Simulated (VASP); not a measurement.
# ZrSi11O24 (a cell with a defect) in VASP: single point with PBEsol

Aim: the single point of ZrSi11O24 (a cell with a defect) with PBEsol.

Program: VASP 6.6.1. These are calculated values, not measurements. Logs are shortened: lines on timing, memory, paths and dates and some standing lists are left out, and cuts for length are marked.

**1. The cell of the first run**

The cell holds a defect, 72 atoms: a = 8.389 Å, b = 8.389 Å, c = 8.036 Å, α = 90.00°, β = 90.00°, γ = 90.00°.

**2. Single point, PBEsol**

File INCAR:

```
SYSTEM = ZrSi11O24
PREC = Accurate
ENCUT = 520
EDIFF = 1E-7
ISMEAR = -1
SIGMA = 0.05
LREAL = Auto
LASPH = .True.
NELM = 80
ALGO = Normal
ISIF = 2
LWAVE = .False.
LCHARG = .True.
GGA = PS
LELF = .True.
LVHAR = .True.
ISYM = 0
NBANDS = 242
```

File KPOINTS:

```
Automatic mesh
0
Gamma
  1 1 1
  0.25 0.25 0.25
```

File POSCAR:

```
ZrSi11O24
1.0
    8.3886930000      0.0000000000      0.0000000000
    0.0000000000      8.3886930000      0.0000000000
    0.0000000000      0.0000000000      8.0356430000
Si Zr O
22 2 48
Direct
    0.0004820000      0.0026540000      0.9967210000
    0.9995000000      0.0055290000      0.3355500000
    0.9972170000      0.9994770000      0.6677960000
    0.9924680000      0.5040110000      0.9976250000
    0.9926330000      0.5025730000      0.3352960000
    0.9983140000      0.4982680000      0.6680860000
    0.5052150000      0.9923100000      0.9977950000
    0.5090620000      0.9936010000      0.3355470000
    0.4989570000      0.9987460000      0.6671620000
    0.5061520000      0.5012270000      0.9863910000
    0.5012090000      0.4956640000      0.6713600000
    0.2422990000      0.2424590000      0.5084300000
    0.2476890000      0.2452440000      0.8260250000
    0.2402400000      0.7531900000      0.1603400000
    0.2418750000      0.7533270000      0.5068430000
    0.2477380000      0.7508040000      0.8323720000
    0.7477910000      0.2492660000      0.1641910000
    0.7474650000      0.2514450000      0.5025730000
    0.7512050000      0.2471750000      0.8321360000
    0.7619290000      0.7588870000      0.1651490000
    0.7604320000      0.7567500000      0.5040400000
    0.7489640000      0.7482460000      0.8326010000
    0.4869600000      0.5371540000      0.3339630000
    0.2695710000      0.2664030000      0.1647190000
    0.1471940000      0.1486200000      0.9832110000
    0.1447770000      0.1472010000      0.3496150000
    0.1482150000      0.1488710000      0.6679720000
    0.1407200000      0.6601320000      0.9948720000
    0.1548580000      0.6507860000      0.3339460000
    0.1440730000      0.6564820000      0.6709620000
    0.6545250000      0.1475590000      0.9974390000
    0.6524350000      0.1531170000      0.3336070000
    0.6514240000      0.1506540000      0.6678770000
    0.6542680000      0.6540970000      0.0021110000
    0.6765040000      0.6680080000      0.3349310000
    0.6561520000      0.6557040000      0.6646810000
    0.3587680000      0.3501950000      0.9613020000
    0.3464340000      0.3462960000      0.3724530000
    0.3448340000      0.3392490000      0.6670990000
    0.3460630000      0.8458080000      0.9984760000
    0.3587080000      0.8258100000      0.3321250000
    0.3422650000      0.8517210000      0.6689010000
    0.8452560000      0.3469790000      0.9992590000
    0.8405730000      0.3506720000      0.3324470000
    0.8500000000      0.3438960000      0.6678230000
    0.8504810000      0.8491600000      0.9966520000
    0.8570660000      0.8560860000      0.3345460000
    0.8499970000      0.8484750000      0.6696180000
    0.0822170000      0.4154230000      0.1662960000
    0.0914650000      0.4030400000      0.5015290000
    0.0942930000      0.4046950000      0.8338360000
    0.1002960000      0.9081160000      0.1671970000
    0.0963540000      0.9020070000      0.5011760000
    0.0952550000      0.9031230000      0.8318190000
    0.5885760000      0.3921830000      0.1500840000
    0.6035440000      0.4026260000      0.5143250000
    0.6061470000      0.4054460000      0.8289660000
    0.6069510000      0.8974910000      0.1662970000
    0.6019620000      0.9015880000      0.5022200000
    0.5981570000      0.8986020000      0.8319230000
    0.4140750000      0.0761420000      0.1686050000
    0.4017040000      0.0870350000      0.4985210000
    0.4038290000      0.0912060000      0.8336150000
    0.3774490000      0.5878920000      0.1284010000
    0.3883940000      0.6048100000      0.5374570000
    0.4076080000      0.6011740000      0.8297310000
    0.9046460000      0.1003760000      0.1651750000
    0.8986050000      0.0969370000      0.5031190000
    0.8992200000      0.0957350000      0.8318290000
    0.8999500000      0.6048270000      0.1662870000
    0.9042690000      0.6003020000      0.5021150000
    0.8967000000      0.5958060000      0.8322410000
```

Potentials or basis: VASP PAW PBE potentials, release 64 (Si, Zr_sv, O).

Launch:

```
$ cat potpaw_PBE.64/Si/POTCAR potpaw_PBE.64/Zr_sv/POTCAR potpaw_PBE.64/O/POTCAR > POTCAR
$ mpirun -np 1 vasp_std > vasp.out
```

OUTCAR:

```text
SYSTEM = ZrSi11O24
   PREC = Accurate
   ENCUT = 520
   EDIFF = 1E-7
   ISMEAR = -1
   LREAL = Auto
   LASPH = .True.
   NELM = 80
   ISIF = 2
   GGA = PS
   ISYM = 0

 ion  position               nearest neighbor table
   1  0.000  0.003  0.997-  25 1.74  54 1.76  69 1.76  67 1.78  52 1.79  46 1.80   3 2.64   2 2.72
                            24 3.44
   2  0.999  0.006  0.336-  26 1.71  47 1.73  68 1.77  67 1.77  53 1.78  52 1.79   3 2.67   1 2.72
                            24 3.44
   3  0.997  0.999  0.668-  69 1.75  54 1.75  68 1.76  48 1.77  53 1.78  27 1.78   1 2.64   2 2.67
                            21 3.13
   4  0.992  0.504  0.998-  49 1.72  72 1.73  70 1.78  51 1.78  43 1.81  28 1.81   6 2.65   5 2.71
                            24 3.34
   5  0.993  0.503  0.335-  49 1.72  71 1.74  50 1.78  70 1.78  44 1.80  29 1.84   6 2.67   4 2.71
                            24 3.35
   6  0.998  0.498  0.668-  51 1.74  50 1.74  71 1.77  72 1.77  45 1.80  30 1.80   4 2.65   5 2.67
[... 27 lines left out ...]
  20  0.762  0.759  0.165-  35 1.72  46 1.72  70 1.74  58 1.74  47 1.78  34 1.82  22 2.68  21 2.72
                            23 3.26
  21  0.760  0.757  0.504-  35 1.70  48 1.71  36 1.77  71 1.78  47 1.79  59 1.80  22 2.64  20 2.72
                             3 3.13  23 3.24
  22  0.749  0.748  0.833-  36 1.74  34 1.76  48 1.77  72 1.78  46 1.78  60 1.79  21 2.64  20 2.68

  23  0.487  0.537  0.334-  65 1.92  35 1.93  64 1.94  38 2.01  56 2.08  55 2.09  41 2.65  11 2.74
                            10 2.81  15 3.07  14 3.08  24 3.21  21 3.24  20 3.26  12 3.51  18 3.52
  24  0.270  0.266  0.165-  38 1.91  37 1.93  61 2.00  49 2.01  25 2.04  26 2.07  13 2.73  12 2.78
                            64 2.86  55 2.88  10 3.14  23 3.21   7 3.32   8 3.34   4 3.34   5 3.35
  25  0.147  0.149  0.983-  13 1.72   1 1.74  24 2.04
  26  0.145  0.147  0.350-   2 1.71  12 1.71  24 2.07
  27  0.148  0.149  0.668-  12 1.70  13 1.72   3 1.78
  28  0.141  0.660  0.995-  14 1.75  16 1.76   4 1.81
  29  0.155  0.651  0.334-  14 1.79  15 1.79   5 1.84
  30  0.144  0.656  0.671-  16 1.75  15 1.75   6 1.80
[... 8 lines left out ...]
  39  0.345  0.339  0.667-  13 1.71  12 1.74  11 1.86
  40  0.346  0.846  0.998-  14 1.76  16 1.76   7 1.81
  41  0.359  0.826  0.332-  14 1.81  15 1.82   8 1.89  23 2.65
[... 17 lines left out ...]
  59  0.602  0.902  0.502-   8 1.73   9 1.78  21 1.80
  60  0.598  0.899  0.832-   7 1.73   9 1.78  22 1.79
  61  0.414  0.076  0.169-   8 1.71   7 1.72  24 2.00
  62  0.402  0.087  0.499-   9 1.75   8 1.77  12 1.87
  63  0.404  0.091  0.834-   9 1.74   7 1.78  13 1.84
  64  0.377  0.588  0.128-  10 1.73  14 1.82  23 1.94  24 2.86
  65  0.388  0.605  0.537-  11 1.70  15 1.77  23 1.92
  66  0.408  0.601  0.830-  10 1.72  11 1.74  16 1.84
  67  0.905  0.100  0.165-   2 1.77   1 1.78  17 1.81
  68  0.899  0.097  0.503-   3 1.76   2 1.77  18 1.81
  69  0.899  0.096  0.832-   3 1.75   1 1.76  19 1.78
  70  0.900  0.605  0.166-  20 1.74   4 1.78   5 1.78
  71  0.904  0.600  0.502-   5 1.74   6 1.77  21 1.78
  72  0.897  0.596  0.832-   4 1.73   6 1.77  22 1.78

IMPORTANT INFORMATION: All symmetrisations will be switched off!
NOSYMM: (Re-)initialisation of all symmetry stuff for point group C_1.

----------------------------------------------------------------------------------------

                                     Primitive cell

  volume of cell :     565.4696

  direct lattice vectors                    reciprocal lattice vectors
     8.388693000  0.000000000  0.000000000     0.119208082  0.000000000  0.000000000
     0.000000000  8.388693000  0.000000000     0.000000000  0.119208082  0.000000000
     0.000000000  0.000000000  8.035643000     0.000000000  0.000000000  0.124445548

  length of vectors
     8.388693000  8.388693000  8.035643000     0.119208082  0.119208082  0.124445548

  position of ions in fractional coordinates (direct lattice)
     0.000482000  0.002654000  0.996721000
     0.999500000  0.005529000  0.335550000
     0.997217000  0.999477000  0.667796000
     0.992468000  0.504011000  0.997625000
     0.992633000  0.502573000  0.335296000
     0.998314000  0.498268000  0.668086000
[... 64 lines left out ...]
     0.904269000  0.600302000  0.502115000
     0.896700000  0.595806000  0.832241000

  ion indices of the primitive-cell ions
   primitive index   ion index
                 1           1
[... 94 lines left out ...]
 ===========================================

 Found      4 irreducible k-points:

 Following reciprocal coordinates:
            Coordinates               Weight
  0.250000  0.250000  0.250000      2.000000
 -0.250000  0.250000  0.250000      2.000000
 -0.250000 -0.250000  0.250000      2.000000
  0.250000 -0.250000  0.250000      2.000000
   k-points           NKPTS =      4   k-points in BZ     NKDIM =      4   number of bands    NBANDS=    242
   number of dos      NEDOS =    301   number of ions     NIONS =     72
   total plane-waves  NPLWV = 245760
   dimension x,y,z NGX =    64 NGY =   64 NGZ =   60
   dimension x,y,z NGXF=   128 NGYF=  128 NGZF=  120
   ions per type =              22   2  48
   NGX,Y,Z   is equivalent  to a cutoff of  12.68, 12.68, 12.41 a.u.
   NGXF,Y,Z  is equivalent  to a cutoff of  25.37, 25.37, 24.83 a.u.
 SYSTEM =  ZrSi11O24
   PREC   = accura    normal or accurate (medium, high low for compatibility)
   ISTART =      0    job   : 0-new  1-cont  2-samecut
   ICHARG =      2    charge: 1-file 2-atom 10-const
   ISPIN  =      1    spin polarized calculation?
   LNONCOLLINEAR =      F non collinear calculations
   LSORBIT =      F    spin-orbit coupling
   LASPH  =      T    aspherical Exc in radial PAW
   ENCUT  =  520.0 eV  38.22 Ry    6.18 a.u.  15.60 15.60 14.94*2*pi/ulx,y,z
   NELM   =     80;   NELMIN=  2; NELMDL= -5     # of ELM steps
   EDIFF  = 0.1E-06   stopping-criterion for ELM
   LREAL  =      T    real-space projection
   EDIFFG = 0.1E-05   stopping-criterion for IOM
   NSW    =      0    number of steps for IOM
   IBRION =     -1    ionic relax: 0-MD 1-quasi-New 2-CG
   NFREE  =      0    steps in history (QN), initial steepest desc. (CG)
   ISIF   =      2    stress and relaxation
   ISYM   =      0    0-nonsym 1-usesym 2-fastsym
   POTIM  = 0.5000    time-step for ionic-motion
   TEBEG  =    0.0;   TEEND  =   0.0 temperature during run
   PSTRESS=    0.0 pullay stress
   NELECT =     400.0000    total number of electrons
   NUPDOWN=      -1.0000    fix difference up-down
   EMIN   =  10.00;   EMAX   =-10.00  energy-range for DOS
   EFERMI =   0.00;   METHOD = LEGACY
   ISMEAR =    -1;   SIGMA  =   0.05  broadening in eV -4-tet -1-fermi 0-gaus
   EFERMI_NEDOS =   21; number of points for ismear=-14 and -15
   IALGO  =     38    algorithm
   IMIX   =      4    mixing-type and parameters
     AMIX     =   0.40;   BMIX     =  1.00
     AMIX_MAG =   1.60;   BMIX_MAG =  1.00
  volume/ion in A,a.u.               =       7.85        53.00
  Fermi-wavevector in a.u.,A,eV,Ry     =   1.458675  2.756495 28.949545  2.127732
  Thomas-Fermi vector in A             =   2.575331
   LORBIT       =      0    0 simple, 1 ext, 2 COOP (PROOUT), +10 PAW based schemes
   GGA     = PS    functional components
   LHFCALC =     F    Hartree Fock is set to
   AEXX    =    0.0000 exact exchange contribution
   IVDW    =     0    specifies the selected vdW correction
   LEPSILON=     F    determine dielectric tensor
   LRPA    =     F    only Hartree local field effects (RPA)
 non-spin polarized calculation
  energy-cutoff  :      520.00
  volume of cell :      565.47
 maximum number of plane-waves:     15222
 NGX is ok and might be reduce to    64
   NGX = 31   NGY = 31   NGZ = 29

 number of electron     399.9999962 magnetization

 Free energy of the ion-electron system (eV)
  ---------------------------------------------------
  ext. energy  EPLUGINS =         0.00000000
  ---------------------------------------------------
  free energy    TOTEN  =      -592.07383996 eV

  energy without entropy =     -592.07383996  energy(sigma->0) =     -592.07383996

 E-fermi :   9.4126     XC(G=0): -12.5843

 val. band max:        8.0989670618   @ k =   0.2500   0.2500   0.2500
 cond. band min:      12.3830461130   @ k =  -0.2500  -0.2500   0.2500
 fundamental gap:      4.2840790511
 Fermi energy:         9.4126492072

 k-point     1 :       0.2500    0.2500    0.2500
  band No.  band energies     occupation
      1     -39.2936      2.00000
      2     -39.1782      2.00000
      3     -18.4892      2.00000
      4     -18.4386      2.00000
      5     -18.0692      2.00000
      6     -17.8437      2.00000
[... 849 lines left out ...]
    211      15.8551      0.00000
    212      15.9904      0.00000
 [bands above 212 left out]

------------------------ aborting loop because EDIFF is reached ----------------------------------------

  FORCE on cell =-STRESS in cart. coord.  units (eV):
  Direction    XX          YY          ZZ          XY          YZ          ZX
  --------------------------------------------------------------------------------------
  -------------------------------------------------------------------------------------
  Total       45.4648469     44.6771426     79.9028459      1.0179222      0.3429349     -0.3252314
  in kB      128.8181565    126.5863086    226.3933127      2.8841373      0.9716570     -0.9214969
  external PRESSURE =     160.5992593 kB  Pullay stress =       0.0000000 kB

 VOLUME and BASIS-vectors are now :
 -----------------------------------------------------------------------------
  energy-cutoff  :      520.00
  volume of cell :      565.47
      direct lattice vectors                 reciprocal lattice vectors
     8.388693000  0.000000000  0.000000000     0.119208082  0.000000000  0.000000000
     0.000000000  8.388693000  0.000000000     0.000000000  0.119208082  0.000000000
     0.000000000  0.000000000  8.035643000     0.000000000  0.000000000  0.124445548

 POSITION                                       TOTAL-FORCE (eV/Angst)
 -----------------------------------------------------------------------------------
      0.00404      0.02226      8.00929        -0.010769     -0.012205      0.018140
      8.38450      0.04638      2.69636         0.005049     -0.010221     -0.016530
      8.36535      8.38431      5.36617         0.003043      0.003143     -0.006653
      8.32551      4.22799      8.01656         0.003163      0.001062     -0.000247
      8.32689      4.21593      2.69432        -0.001597      0.002703      0.003918
      8.37455      4.17982      5.36850        -0.012658      0.020408      0.000766
[... 64 lines left out ...]
      7.58564      5.03575      4.03482        -0.018568      0.018119      0.007727
      7.52214      4.99803      6.68759        -0.026711      0.024480     -0.015286
 -----------------------------------------------------------------------------------
    total drift:                                0.006539      0.007749      0.003957

  FREE ENERGIE OF THE ION-ELECTRON SYSTEM (eV)
  ---------------------------------------------------
  free  energy   TOTEN  =      -592.0738399593 eV

  energy  without entropy=     -592.0738399593  energy(sigma->0) =     -592.07383996
```

It took 44 min on 1 thread of Oxide Virtual Turin-like, shared host; peak memory 0.71 GiB.

What came out:

| Item | Value |
| --- | --- |
| Free energy | -592.0738 eV |
| Pressure | 16.1 GPa |
| Largest force | 0.100 eV/Å |
| Band gap on the k mesh | 4.28 eV |

Forces on the atoms (eV/Å):
```
Si  -0.011 -0.012  0.018
Si   0.005 -0.010 -0.017
Si   0.003  0.003 -0.007
Si   0.003  0.001  0.000
Si  -0.002  0.003  0.004
Si  -0.013  0.020  0.001
Si  -0.005 -0.002  0.000
Si  -0.002 -0.007  0.001
Si   0.017 -0.018  0.001
Si  -0.001  0.005  0.038
Si  -0.010 -0.007 -0.015
Si  -0.008 -0.012 -0.005
Si  -0.021 -0.017  0.025
Si   0.007 -0.011  0.015
Si   0.006 -0.003 -0.017
Si   0.010 -0.014  0.002
Si   0.000 -0.003  0.014
Si   0.008 -0.008 -0.015
Si  -0.007  0.009  0.006
Si  -0.007 -0.006  0.001
Si  -0.002  0.001 -0.008
Si   0.017  0.017  0.009
Zr   0.023 -0.058 -0.016
Zr  -0.025 -0.030 -0.004
O   -0.017 -0.016  0.008
O   -0.003 -0.005 -0.023
O   -0.038 -0.040  0.016
O   -0.029 -0.029 -0.007
O   -0.017 -0.010  0.004
O   -0.034 -0.035  0.006
O   -0.022 -0.022  0.000
O   -0.010 -0.017  0.002
O   -0.028 -0.026 -0.003
O   -0.019 -0.022  0.015
O   -0.011 -0.010  0.001
O   -0.037 -0.038 -0.005
O    0.058  0.052 -0.012
O    0.066  0.075  0.012
O    0.049  0.050 -0.019
O    0.036  0.031  0.002
O    0.016  0.013  0.006
O    0.032  0.031  0.000
O    0.021  0.025 -0.003
O    0.014  0.010 -0.002
O    0.027  0.026 -0.003
O    0.032  0.030 -0.024
O   -0.006 -0.002  0.009
O    0.020  0.019  0.013
O    0.021 -0.018  0.001
O    0.032 -0.034 -0.008
O    0.038 -0.042  0.006
O   -0.006  0.000  0.009
O    0.008 -0.003 -0.009
O    0.031 -0.030  0.004
O    0.018 -0.024  0.019
O    0.020 -0.009 -0.022
O    0.051 -0.052 -0.002
O    0.006 -0.008 -0.003
O    0.024 -0.025  0.011
O    0.022 -0.022 -0.012
O   -0.026  0.021  0.000
O   -0.036  0.037 -0.010
O   -0.037  0.038  0.010
O   -0.053  0.040 -0.031
O   -0.042  0.048  0.029
O   -0.053  0.051 -0.006
O   -0.017  0.010  0.004
O   -0.023  0.024 -0.006
O   -0.022  0.024 -0.001
O    0.003  0.002  0.000
O   -0.019  0.018  0.008
O   -0.027  0.024 -0.015
```

Stress tensor (GPa, compression positive):
```
12.88  0.29 -0.09
 0.29 12.66  0.10
-0.09  0.10 22.64
```

Caveat: the PAW data sets were made with another functional, which shifts forces and pressure a little.
